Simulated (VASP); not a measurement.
# AlAs (F-43m) in VASP: settings compared, part 2 of 2

VASP 6.6.1. The steps go on from the part before.

## 3. G0W0 quasiparticle levels, PBEsol

Contents of POSCAR:

```
AlAs
1.0
    0.0000000000      2.8389246373      2.8389246373
    2.8389246373      0.0000000000      2.8389246373
    2.8389246373      2.8389246373      0.0000000000
Al As
1 1
Direct
    0.0000000000      0.0000000000      0.0000000000
    0.2500000000      0.2500000000      0.2500000000
```

Contents of INCAR.step1:

```
ALGO = Normal
EDIFF = 1E-8
ENCUT = 500
GGA = PS
ISMEAR = 0
LASPH = True
LCHARG = False
LREAL = False
LWAVE = True
NELM = 100
PREC = Accurate
SIGMA = 0.01
```

Contents of INCAR.step2:

```
ALGO = Exact
EDIFF = 1E-8
ENCUT = 500
GGA = PS
ISMEAR = 0
ISTART = 1
LASPH = True
LCHARG = False
LOPTICS = True
LREAL = False
LWAVE = True
NBANDS = 123
NELM = 1
PREC = Accurate
SIGMA = 0.01
```

Contents of INCAR.step3:

```
ALGO = EVGW0
EDIFF = 1E-8
ENCUT = 500
ENCUTGW = 60.0
GGA = PS
ISMEAR = 0
ISTART = 1
LASPH = True
LCHARG = False
LREAL = False
LWAVE = False
NBANDS = 123
NBANDSGW = 12
NELMGW = 1
NOMEGA = 48
PREC = Accurate
PRECFOCK = Fast
SIGMA = 0.01
```

Contents of KPOINTS:

```
k-points
0
Gamma
  4 4 4
```

Potentials or basis: VASP PAW PBE potentials, release 64 (Al_GW, As_GW).

On the command line:

```sh
cat potpaw_PBE.64/Al_GW/POTCAR potpaw_PBE.64/As_GW/POTCAR > POTCAR
cp INCAR.step1 INCAR
mpirun -np 1 vasp_std > vasp.out
cp INCAR.step2 INCAR
mpirun -np 1 vasp_std > vasp.out
cp INCAR.step3 INCAR
mpirun -np 1 vasp_std > vasp.out
```

OUTCAR:

```text
EDIFF = 1E-8
   ENCUT = 500
   ENCUTGW = 60.0
   GGA = PS
   ISMEAR = 0
   ISTART = 1
   LASPH = True
   LREAL = False
   NELMGW = 1
   PREC = Accurate
   PRECFOCK = Fast

 ion  position               nearest neighbor table
   1  0.000  0.000  0.000-   2 2.46   2 2.46   2 2.46   2 2.46
   2  0.250  0.250  0.250-   1 2.46   1 2.46   1 2.46   1 2.46

  LATTYP: Found a face centered cubic cell.
 ALAT       =     5.6778492746

  Lattice vectors:

 A1 = (   0.0000000000,   2.8389246373,   2.8389246373)
 A2 = (   2.8389246373,   0.0000000000,   2.8389246373)
 A3 = (   2.8389246373,   2.8389246373,   0.0000000000)

Analysis of symmetry for initial positions (statically):
=====================================================================
 Subroutine PRICEL returns:
 Original cell was already a primitive cell.

 Routine SETGRP: Setting up the symmetry group for a
 face centered cubic supercell.

 Subroutine GETGRP returns: Found 24 space group operations
 (whereof 24 operations were pure point group operations)
 out of a pool of 48 trial point group operations.

The static configuration has the point symmetry T_d .

Analysis of symmetry for dynamics (positions and initial velocities):
=====================================================================
 Subroutine PRICEL returns:
 Original cell was already a primitive cell.

 Routine SETGRP: Setting up the symmetry group for a
 face centered cubic supercell.

[... 103 lines left out ...]
   EFERMI_NEDOS =   21; number of points for ismear=-14 and -15
   IALGO  =     38    algorithm
   IMIX   =      4    mixing-type and parameters
     AMIX     =   0.40;   BMIX     =  1.00
     AMIX_MAG =   1.60;   BMIX_MAG =  1.00
  volume/ion in A,a.u.               =      22.88       154.40
  Fermi-wavevector in a.u.,A,eV,Ry     =   0.915393  1.729842 11.400927  0.837945
  Thomas-Fermi vector in A             =   2.040129
   LORBIT       =      0    0 simple, 1 ext, 2 COOP (PROOUT), +10 PAW based schemes
   GGA     = PS    functional components
   LHFCALC =     T    Hartree Fock is set to
   PRECFOCK=fast      Normal, Fast or Accurate (Low or Medium for compatibility)
   ENCUT4O =  -1.0   cutoff for four orbital integrals eV
   NKREDX  =     1    reduce k-point grid by
   NKREDY  =     1    reduce k-point grid by
   NKREDZ  =     1    reduce k-point grid by
   AEXX    =    1.0000 exact exchange contribution
   HFSCREEN=    0.0000 screening length (either q_TF or 0.3 A-1)
   HFSCREENC=   0.0000 screening length for correlation (either q_TF or 0.3 A-1)
   ENCUTFOCK=  -1.0 apply spherical cutoff to Coloumb kernel
   IVDW    =     0    specifies the selected vdW correction
   LEPSILON=     F    determine dielectric tensor
   LRPA    =     F    only Hartree local field effects (RPA)
   LRPAFORCE           =     F    calculate RPA forces
   ENCUTGW             =  60.0    cutoff for response function in eV
   ENCUTGWSOFT         =  48.0    soft cutoff for Coulomb kernel in GW response function in eV
   ENCUTLF             =  -1.0    cutoff for local field effects
   NELMGW              =     1    number of iterations in solving QP/BSE equation
   NELMHF              =     1    number of iterations in the inner HF iteration
   NKREDLFX            =     1    NKREDLFY  =   1   NKREDLFZ  =   1
 non-spin polarized calculation
 Gauss-broadening in eV      SIGMA  =   0.01
  energy-cutoff  :      500.00
  volume of cell :       45.76
 maximum number of plane-waves:      1211
 NGX is ok and might be reduce to    30
  NGX = 18; NGY = 18; NGZ = 18
   NGX = 15   NGY = 15   NGZ = 15
 maximum number of plane-waves:        59
 NGX is ok and might be reduce to    14

 QP shifts <psi_nk| G(iteration)W_0 |psi_nk>: iteration 1
 for sc-GW calculations column KS-energies equals QP-energies in previous step
 and V_xc(KS)=  KS-energies - (<T + V_ion + V_H > + <T+V_H+V_ion>^1  + <V_x>^1)

 k-point   1 :       0.0000    0.0000    0.0000
  band No.  KS-energies  QP-energies   sigma(KS)   V_xc(KS)     V^pw_x(r,r')   Z            occupation Imag(sigma)

      1      -8.5350      -8.7846     -11.3415     -10.9568     -17.8446       0.6488       2.0000       1.1535
      2       3.3072       3.0473     -11.6502     -11.3131     -13.2428       0.7710       2.0000       0.0846
      3       3.3072       3.0473     -11.6502     -11.3131     -13.2428       0.7710       2.0000       0.0846
      4       3.3072       3.0473     -11.6502     -11.3131     -13.2428       0.7710       2.0000       0.0846
      5       5.1916       5.8239      -9.2229     -10.0425      -5.5284       0.7715       0.0000      -0.0707
      6       7.5232       7.8417      -8.7800      -9.2035      -4.5336       0.7522       0.0000      -0.0990
      7       7.5232       7.8417      -8.7800      -9.2035      -4.5336       0.7522       0.0000      -0.0990
      8       7.5232       7.8417      -8.7800      -9.2035      -4.5336       0.7522       0.0000      -0.0990
      9      11.9402      12.0834      -7.5590      -7.7484      -2.2533       0.7559       0.0000      -0.2975
     10      12.2565      12.5376      -8.7579      -9.1347      -3.6483       0.7461       0.0000      -0.2372
     11      12.2565      12.5376      -8.7579      -9.1347      -3.6483       0.7461       0.0000      -0.2372
     12      14.5539      14.6214      -7.7113      -7.8016      -2.0031       0.7467       0.0000      -0.5325
[... 100 lines left out ...]
      1      -6.5411      -6.6275     -12.0270     -11.9025     -17.8436       0.6937       2.0000       0.8577
      2      -1.7831      -2.2161     -10.6629     -10.0453     -13.9881       0.7011       2.0000       0.2464
      3       0.1103      -0.3436     -10.5507      -9.9328     -12.9180       0.7346       2.0000       0.1348
      4       0.4589       0.0266     -10.4240      -9.8399     -12.5438       0.7403       2.0000       0.1166
      5       7.5182       7.7631      -8.6734      -8.9966      -4.6479       0.7577       0.0000      -0.0989
      6       8.8634       9.3406      -9.4427     -10.0803      -4.9556       0.7484       0.0000      -0.1336
      7       8.8860       9.2315      -8.5569      -9.0203      -3.7197       0.7455       0.0000      -0.1570
      8       9.2462       9.4534      -8.4355      -8.7097      -3.9353       0.7554       0.0000      -0.1297
      9      13.7703      14.1088      -9.3118      -9.7793      -3.3423       0.7241       0.0000      -0.5026
     10      15.5058      15.8814      -9.6166     -10.1280      -3.7140       0.7346       0.0000      -0.5682
     11      15.7433      16.0616      -9.0497      -9.4828      -2.9857       0.7351       0.0000      -0.6507
     12      17.1021      17.4757      -9.2525      -9.7575      -3.2018       0.7400       0.0000      -0.6924
```

OUTCAR.step2:

```text
EDIFF = 1E-8
   ENCUT = 500
   GGA = PS
   ISMEAR = 0
[... 689 lines left out ...]
  --------------------------------------------------------------------------------------------------------------
     0.00000    17.68666    17.68666    17.68666    -0.00000    -0.00000    -0.00000
     1.39561    22.95353    22.95353    22.95353    -0.00000    -0.00000    -0.00000
     2.79121    37.50838    37.50838    37.50838    -0.00000    -0.00000    -0.00000
     4.18682   -29.74860   -29.74860   -29.74860     0.00000     0.00000    -0.00000
     5.58243   -18.28575   -18.28575   -18.28575     0.00000     0.00000     0.00000
     6.97803    -4.92462    -4.92462    -4.92462     0.00000     0.00000    -0.00000
[... 92 lines left out ...]
   136.76947     0.98410     0.98410     0.98410     0.00000     0.00000     0.00000
   138.16508     0.98442     0.98442     0.98442     0.00000     0.00000     0.00000
```

Wall time 4.3 min (1 thread of Intel Xeon 8259CL, shared host); peak memory 0.47 GiB.

What came out:

- Band gap on the k mesh, mean-field level: 1.30 eV, indirect (least direct gap 1.88 eV)
- Quasiparticle gap: 1.73 eV
- Least direct quasiparticle gap: 2.78 eV

Caveat: the k points lie up to 0.48 Å⁻¹ apart; bands, screening cutoff and mesh are small and nothing is extrapolated, so the quasiparticle values aren't converged. A k mesh can miss the band edges.
